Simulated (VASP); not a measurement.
# RaS (P-6m2) in VASP: notebook

Runs on RaS. Level: PBEsol. Tasks: single point, relaxation of shape and atoms at fixed volume.

Program: VASP 6.6.1. These are calculated values, not measurements. Logs are shortened: lines on timing, memory, paths and dates and some standing lists are left out, and cuts for length are marked.

## 1. The cell of the first run

It takes space group P-6m2 (No. 187, hexagonal). Conventional cell: a = 4.414 Å, b = 4.414 Å, c = 4.023 Å, α = 90.00°, β = 90.00°, γ = 120.00°. Ra (site symmetry -6m2) has 6 S at 3.25 Å and 8 Ra at 4.02 to 4.41 Å within 4.5 Å. Within 4.5 Å of S (site symmetry -6m2) lie 6 Ra at 3.25 Å and 8 S at 4.02 to 4.41 Å.

## 2. Single point, PBEsol

Input file INCAR:

```
PREC     = Accurate       # precision mode
ENCUT    = 520            # plane-wave cutoff, eV
EDIFF    = 1E-7           # SCF threshold, eV
ISMEAR   = 0              # smearing method
SIGMA    = 0.05           # smearing width, eV
LREAL    = False          # projectors in reciprocal space
LASPH    = True           # aspherical terms in the spheres
NELM     = 100            # most SCF steps
ALGO     = Normal         # electronic algorithm
ISIF     = 2              # what is computed and relaxed
LWAVE    = False          # write WAVECAR
LCHARG   = True           # write CHGCAR
GGA      = PS             # functional
LELF     = True           # ELF
LVHAR    = True         
NBANDS   = 15             # bands
```

Input file KPOINTS:

```
Automatic mesh
0
Gamma
  6 6 6
```

Input file POSCAR:

```
RaS
1.0
    4.4136747907     -0.0000000001      0.0000000000
   -2.2068373953      3.8223544928      0.0000000000
    0.0000000000      0.0000000000      4.0231425227
Ra S
1 1
Direct
    0.0000000000      0.0000000000      0.0000000000
    0.6666666667      0.3333333333      0.5000000000
```

Potentials or basis: VASP PAW PBE potentials, release 64 (Ra_sv, S).

The run is started by

```bash
> cat potpaw_PBE.64/Ra_sv/POTCAR potpaw_PBE.64/S/POTCAR > POTCAR
> mpirun -np 1 vasp_std > vasp.out
```

OUTCAR:

```text
PREC = Accurate
   ENCUT = 520
   EDIFF = 1E-7
   ISMEAR = 0
   LREAL = False
   LASPH = True
   NELM = 100
   ISIF = 2
   GGA = PS

 ion  position               nearest neighbor table
   1  0.000  0.000  0.000-
   2  0.667  0.333  0.500-

  LATTYP: Found a hexagonal cell.
 ALAT       =     4.4136747907
 C/A-ratio  =     0.9115176612

  Lattice vectors:

 A1 = (   4.4136747907,  -0.0000000001,   0.0000000000)
 A2 = (  -2.2068373953,   3.8223544928,   0.0000000000)
 A3 = (   0.0000000000,   0.0000000000,   4.0231425227)

Analysis of symmetry for initial positions (statically):
=====================================================================
 Subroutine PRICEL returns:
 Original cell was already a primitive cell.

 Routine SETGRP: Setting up the symmetry group for a
 hexagonal supercell.

 Subroutine GETGRP returns: Found 12 space group operations
 (whereof 12 operations were pure point group operations)
 out of a pool of 24 trial point group operations.

The static configuration has the point symmetry D_3h.

Analysis of symmetry for dynamics (positions and initial velocities):
=====================================================================
 Subroutine PRICEL returns:
 Original cell was already a primitive cell.

 Routine SETGRP: Setting up the symmetry group for a
 hexagonal supercell.

 Subroutine GETGRP returns: Found 12 space group operations
 (whereof 12 operations were pure point group operations)
 out of a pool of 24 trial point group operations.

The dynamic configuration has the point symmetry D_3h.

 Subroutine INISYM returns: Found 12 space group operations
 (whereof 12 operations are pure point group operations),
 and found     1 'primitive' translations

----------------------------------------------------------------------------------------

                                     Primitive cell

  volume of cell :      67.8729

  direct lattice vectors                    reciprocal lattice vectors
     4.413674791 -0.000000000  0.000000000     0.226568573  0.130809427  0.000000000
    -2.206837395  3.822354493  0.000000000     0.000000000  0.261618853  0.000000000
     0.000000000  0.000000000  4.023142523     0.000000000  0.000000000  0.248561913

  length of vectors
     4.413674791  4.413674791  4.023142523     0.261618853  0.261618853  0.248561913

  position of ions in fractional coordinates (direct lattice)
[... 88 lines left out ...]
   TEBEG  =    0.0;   TEEND  =   0.0 temperature during run
   PSTRESS=    0.0 pullay stress
   NELECT =      16.0000    total number of electrons
   NUPDOWN=      -1.0000    fix difference up-down
   EMIN   =  10.00;   EMAX   =-10.00  energy-range for DOS
   EFERMI =   0.00;   METHOD = LEGACY
   ISMEAR =     0;   SIGMA  =   0.05  broadening in eV -4-tet -1-fermi 0-gaus
   EFERMI_NEDOS =   21; number of points for ismear=-14 and -15
   IALGO  =     38    algorithm
   IMIX   =      4    mixing-type and parameters
     AMIX     =   0.40;   BMIX     =  1.00
     AMIX_MAG =   1.60;   BMIX_MAG =  1.00
  volume/ion in A,a.u.               =      33.94       229.01
  Fermi-wavevector in a.u.,A,eV,Ry     =   1.011306  1.911091 13.915220  1.022740
  Thomas-Fermi vector in A             =   2.144348
   LORBIT       =      0    0 simple, 1 ext, 2 COOP (PROOUT), +10 PAW based schemes
   GGA     = PS    functional components
   LHFCALC =     F    Hartree Fock is set to
   AEXX    =    0.0000 exact exchange contribution
   IVDW    =     0    specifies the selected vdW correction
   LEPSILON=     F    determine dielectric tensor
   LRPA    =     F    only Hartree local field effects (RPA)
 non-spin polarized calculation
 Gauss-broadening in eV      SIGMA  =   0.05
  energy-cutoff  :      520.00
  volume of cell :       67.87
 maximum number of plane-waves:      1848
 NGX is ok and might be reduce to    36
   NGX = 17   NGY = 17   NGZ = 15

 number of electron      15.9999999 magnetization

 Free energy of the ion-electron system (eV)
  ---------------------------------------------------
  ext. energy  EPLUGINS =         0.00000000
  ---------------------------------------------------
  free energy    TOTEN  =        -9.66933408 eV

  energy without entropy =       -9.66933408  energy(sigma->0) =       -9.66933408

 E-fermi :   3.1460     XC(G=0):  -9.0351

 val. band max:        2.9161854863   @ k =   0.0000   0.0000   0.0000
 cond. band min:       4.8114040435   @ k =   0.0000   0.0000   0.0000
 fundamental gap:      1.8952185572
 Fermi energy:         3.1459545595

 k-point     1 :       0.0000    0.0000    0.0000
  band No.  band energies     occupation
      1     -25.5641      2.00000
      2      -7.8292      2.00000
      3      -7.1473      2.00000
      4      -7.1473      2.00000
      5      -6.9865      2.00000
      6       2.0920      2.00000
      7       2.0920      2.00000
      8       2.9162      2.00000
      9       4.8114      0.00000
     10       5.3833      0.00000
     11       8.6782      0.00000
     12       8.6782      0.00000
     13      10.2723      0.00000
     14      10.2855      0.00000
[... 401 lines left out ...]
      2      -8.6101      2.00000
      3      -7.5960      2.00000
      4      -7.1235      2.00000
      5      -6.6983      2.00000
      6       1.2172      2.00000
      7       1.7221      2.00000
      8       1.9314      2.00000
      9       6.1795      0.00000
     10       7.5000      0.00000
     11       8.9774      0.00000
     12       9.6932      0.00000
     13      10.7562      0.00000
     14      11.2366      0.00000
     15      12.5519      0.00000

 [... further k-points ...]

------------------------ aborting loop because EDIFF is reached ----------------------------------------

  FORCE on cell =-STRESS in cart. coord.  units (eV):
  Direction    XX          YY          ZZ          XY          YZ          ZX
  --------------------------------------------------------------------------------------
  -------------------------------------------------------------------------------------
  Total        0.0216123      0.0216123      0.0276787     -0.0000000     -0.0000000      0.0000000
  in kB        0.5101707      0.5101707      0.6533708     -0.0000000     -0.0000000      0.0000000
  external PRESSURE =       0.5579040 kB  Pullay stress =       0.0000000 kB

 VOLUME and BASIS-vectors are now :
 -----------------------------------------------------------------------------
  energy-cutoff  :      520.00
  volume of cell :       67.87
      direct lattice vectors                 reciprocal lattice vectors
     4.413674791 -0.000000000  0.000000000     0.226568573  0.130809427  0.000000000
    -2.206837395  3.822354493  0.000000000     0.000000000  0.261618853  0.000000000
     0.000000000  0.000000000  4.023142523     0.000000000  0.000000000  0.248561913

 POSITION                                       TOTAL-FORCE (eV/Angst)
 -----------------------------------------------------------------------------------
      0.00000      0.00000      0.00000        -0.000000      0.000000      0.000000
      2.20684      1.27412      2.01157         0.000000      0.000000      0.000000
 -----------------------------------------------------------------------------------
    total drift:                               -0.000000      0.000000     -0.000000

  FREE ENERGIE OF THE ION-ELECTRON SYSTEM (eV)
  ---------------------------------------------------
  free  energy   TOTEN  =        -9.6693340825 eV

  energy  without entropy=       -9.6693340825  energy(sigma->0) =       -9.66933408
```

Wall time 25 s (1 thread of Intel Xeon 6975P-C (Granite Rapids), shared host); peak memory 0.21 GiB.

What came out:

```
Free energy            : -9.6693 eV
Pressure               : 0.1 GPa
Band gap on the k mesh : 1.90 eV
```

Levels at points of the mesh, in eV from the valence-band top:
| k point | band 5 | band 6 | band 7 | band 8 | band 9 | band 10 | band 11 | band 12 |
| --- | --- | --- | --- | --- | --- | --- | --- | --- |
| (0.00, 0.00, 0.00) | -9.90 | -0.82 | -0.82 | 0.00 | 1.90 | 2.47 | 5.76 | 5.76 |
| (0.50, 0.00, 0.00) | -9.09 | -2.07 | -0.74 | -0.38 | 2.24 | 5.51 | 6.12 | 6.51 |
| (0.00, 0.00, 0.50) | -8.71 | -2.62 | -0.79 | -0.79 | 4.24 | 4.24 | 4.49 | 4.97 |
| (0.50, 0.00, 0.50) | -10.07 | -1.52 | -1.31 | -1.09 | 3.75 | 4.96 | 7.65 | 7.77 |

Caveat: the PAW data sets were made with another functional, which shifts forces and pressure a little; spin-orbit coupling is left out, which moves the levels of the heavy elements.

## 3. Relaxation of shape and atoms at fixed volume, PBEsol

Input file INCAR:

```
PREC     = Accurate       # precision mode
ENCUT    = 600            # plane-wave cutoff, eV
EDIFF    = 1E-6           # SCF threshold, eV
ISMEAR   = 0              # smearing method
SIGMA    = 0.05           # smearing width, eV
LREAL    = False          # projectors in reciprocal space
LASPH    = True           # aspherical terms in the spheres
NELM     = 100            # most SCF steps
ALGO     = Fast           # electronic algorithm
ISIF     = 4              # what is computed and relaxed
LWAVE    = False          # write WAVECAR
LCHARG   = False          # write CHGCAR
GGA      = PS             # functional
IBRION   = 2              # ionic algorithm
NSW      = 60             # ionic steps
EDIFFG   = -0.01          # ionic threshold
```

KPOINTS is that of step 2.

POSCAR is that of step 2.

Potentials or basis: VASP PAW PBE potentials, release 64 (Ra_sv, S).

The run is started by

```bash
> cat potpaw_PBE.64/Ra_sv/POTCAR potpaw_PBE.64/S/POTCAR > POTCAR
> mpirun -np 1 vasp_std > vasp.out
```

OUTCAR:

```text
PREC = Accurate
   ENCUT = 600
   EDIFF = 1E-6
   ISMEAR = 0
   LREAL = False
   LASPH = True
   NELM = 100
   ISIF = 4
   GGA = PS
   IBRION = 2
   NSW = 60
   EDIFFG = -0.01

 ion  position               nearest neighbor table
   1  0.000  0.000  0.000-
   2  0.667  0.333  0.500-

  LATTYP: Found a hexagonal cell.
 ALAT       =     4.4136747907
 C/A-ratio  =     0.9115176612

  Lattice vectors:

 A1 = (   4.4136747907,  -0.0000000001,   0.0000000000)
 A2 = (  -2.2068373953,   3.8223544928,   0.0000000000)
 A3 = (   0.0000000000,   0.0000000000,   4.0231425227)

Analysis of symmetry for initial positions (statically):
=====================================================================
 Subroutine PRICEL returns:
 Original cell was already a primitive cell.

 Routine SETGRP: Setting up the symmetry group for a
 hexagonal supercell.

 Subroutine GETGRP returns: Found 12 space group operations
 (whereof 12 operations were pure point group operations)
 out of a pool of 24 trial point group operations.

The static configuration has the point symmetry D_3h.

Analysis of symmetry for dynamics (positions and initial velocities):
=====================================================================
 Subroutine PRICEL returns:
 Original cell was already a primitive cell.

 Routine SETGRP: Setting up the symmetry group for a
 hexagonal supercell.

 Subroutine GETGRP returns: Found 12 space group operations
 (whereof 12 operations were pure point group operations)
 out of a pool of 24 trial point group operations.

The dynamic configuration has the point symmetry D_3h.

 Subroutine INISYM returns: Found 12 space group operations
[... 117 lines left out ...]
     AMIX_MAG =   1.60;   BMIX_MAG =  1.00
  volume/ion in A,a.u.               =      33.94       229.01
  Fermi-wavevector in a.u.,A,eV,Ry     =   1.011306  1.911091 13.915220  1.022740
  Thomas-Fermi vector in A             =   2.144348
   LORBIT       =      0    0 simple, 1 ext, 2 COOP (PROOUT), +10 PAW based schemes
   GGA     = PS    functional components
   LHFCALC =     F    Hartree Fock is set to
   AEXX    =    0.0000 exact exchange contribution
   IVDW    =     0    specifies the selected vdW correction
   LEPSILON=     F    determine dielectric tensor
   LRPA    =     F    only Hartree local field effects (RPA)
 conjugate gradient relaxation of ions
 non-spin polarized calculation
 RMM-DIIS sequential band-by-band and
 Gauss-broadening in eV      SIGMA  =   0.05
  energy-cutoff  :      600.00
  volume of cell :       67.87
 maximum number of plane-waves:      2274
 NGX is ok and might be reduce to    36
   NGX = 17   NGY = 17   NGZ = 17

 number of electron      15.9999998 magnetization

 Free energy of the ion-electron system (eV)
  ---------------------------------------------------
  ext. energy  EPLUGINS =         0.00000000
  ---------------------------------------------------
  free energy    TOTEN  =        -9.66903288 eV

  energy without entropy =       -9.66903288  energy(sigma->0) =       -9.66903288

 E-fermi :   3.2156     XC(G=0):  -9.0350

 val. band max:        2.9163045677   @ k =   0.0000   0.0000   0.0000
 cond. band min:       4.8115395269   @ k =   0.0000   0.0000   0.0000
 fundamental gap:      1.8952349592
 Fermi energy:         3.2156405172

 k-point     1 :       0.0000    0.0000    0.0000
  band No.  band energies     occupation
      1     -25.5655      2.00000
      2      -7.8288      2.00000
      3      -7.1475      2.00000
      4      -7.1475      2.00000
      5      -6.9868      2.00000
      6       2.0922      2.00000
      7       2.0922      2.00000
      8       2.9163      2.00000
      9       4.8115      0.00000
     10       5.3833      0.00000
     11       8.6782      0.00000
     12       8.6785      0.00000
[... 331 lines left out ...]
 k-point    24 :       0.3333   -0.0000    0.5000
  band No.  band energies     occupation
      1     -25.4872      2.00000
      2      -8.6100      2.00000
      3      -7.5962      2.00000
      4      -7.1237      2.00000
      5      -6.6981      2.00000
      6       1.2173      2.00000
      7       1.7223      2.00000
      8       1.9315      2.00000
      9       6.1796      0.00000
     10       7.5000      0.00000
     11       8.9776      0.00000
     12       9.6988      0.00000

 [... further k-points ...]
[... 5 lines left out ...]
  --------------------------------------------------------------------------------------
  -------------------------------------------------------------------------------------
  Total        0.0172736      0.0172736      0.0166646     -0.0000000      0.0000000     -0.0000000
  in kB        0.4077518      0.4077518      0.3933772     -0.0000000      0.0000000     -0.0000000
  external PRESSURE =       0.4029603 kB  Pullay stress =       0.0000000 kB

 VOLUME and BASIS-vectors are now :
 -----------------------------------------------------------------------------
  energy-cutoff  :      600.00
  volume of cell :       67.87
      direct lattice vectors                 reciprocal lattice vectors
     4.413674791 -0.000000000  0.000000000     0.226568573  0.130809427  0.000000000
    -2.206837395  3.822354493  0.000000000     0.000000000  0.261618853  0.000000000
     0.000000000  0.000000000  4.023142523     0.000000000  0.000000000  0.248561913

 POSITION                                       TOTAL-FORCE (eV/Angst)
 -----------------------------------------------------------------------------------
      0.00000      0.00000      0.00000         0.000000      0.000000      0.000000
      2.20684      1.27412      2.01157         0.000000     -0.000000      0.000000
 -----------------------------------------------------------------------------------
    total drift:                               -0.000000      0.000000     -0.000000

  FREE ENERGIE OF THE ION-ELECTRON SYSTEM (eV)
  ---------------------------------------------------
  free  energy   TOTEN  =        -9.6690328757 eV

  energy  without entropy=       -9.6690328757  energy(sigma->0) =       -9.66903288

 reached required accuracy - stopping structural energy minimisation
```

OSZICAR:

```text
N       E                     dE             d eps       ncg     rms          rms(c)
DAV:   1     0.132165411819E+03    0.13217E+03   -0.69678E+03   672   0.129E+03
DAV:   2     0.330020221363E+00   -0.13184E+03   -0.12593E+03   980   0.258E+02
DAV:   3    -0.100152137394E+02   -0.10345E+02   -0.10166E+02   912   0.767E+01
DAV:   4    -0.103099778690E+02   -0.29476E+00   -0.29388E+00   880   0.157E+01
DAV:   5    -0.103223702795E+02   -0.12392E-01   -0.12384E-01  1068   0.278E+00    0.110E+01
RMM:   6    -0.969254755424E+01    0.62982E+00   -0.12342E+00   672   0.456E+00    0.713E+00
RMM:   7    -0.968212167837E+01    0.10426E-01   -0.85266E-01   677   0.350E+00    0.512E+00
RMM:   8    -0.966778462667E+01    0.14337E-01   -0.54787E-02   703   0.157E+00    0.316E+00
RMM:   9    -0.966825142208E+01   -0.46680E-03   -0.17470E-02   721   0.983E-01    0.471E-01
RMM:  10    -0.966866434437E+01   -0.41292E-03   -0.74772E-03   736   0.492E-01    0.917E-02
RMM:  11    -0.966907416645E+01   -0.40982E-03   -0.21445E-03   785   0.302E-01    0.305E-01
RMM:  12    -0.966902872047E+01    0.45446E-04   -0.38688E-04   820   0.122E-01    0.114E-01
RMM:  13    -0.966902698411E+01    0.17364E-05   -0.19099E-04   827   0.689E-02    0.375E-02
RMM:  14    -0.966903139999E+01   -0.44159E-05   -0.42625E-05   849   0.372E-02    0.102E-02
RMM:  15    -0.966903272216E+01   -0.13222E-05   -0.14055E-05   700   0.199E-02    0.547E-03
RMM:  16    -0.966903287570E+01   -0.15353E-06   -0.47293E-06   553   0.129E-02
   1 F= -.96690329E+01 E0= -.96690329E+01  d E =-.966903E+01
```

Wall time 16 s (1 thread of Intel Xeon 6975P-C (Granite Rapids), shared host); peak memory 0.22 GiB.

Results:

```yaml
Free_energy: -9.6690 eV
Pressure_after_relaxing: 0.0 GPa
Band_gap_on_the_k_mesh: 1.90 eV
```

Final structure:
```xyz
2
Lattice="4.4137 0.0000 0.0000 -2.2068 3.8224 0.0000 0.0000 0.0000 4.0231" Properties=species:S:1:pos:R:3 pbc="T T T"
Ra    0.0000    0.0000    0.0000
S     2.2068    1.2741    2.0116
```

Caveat: the PAW data sets were made with another functional, which shifts forces and pressure a little; spin-orbit coupling is left out, which moves the levels of the heavy elements.
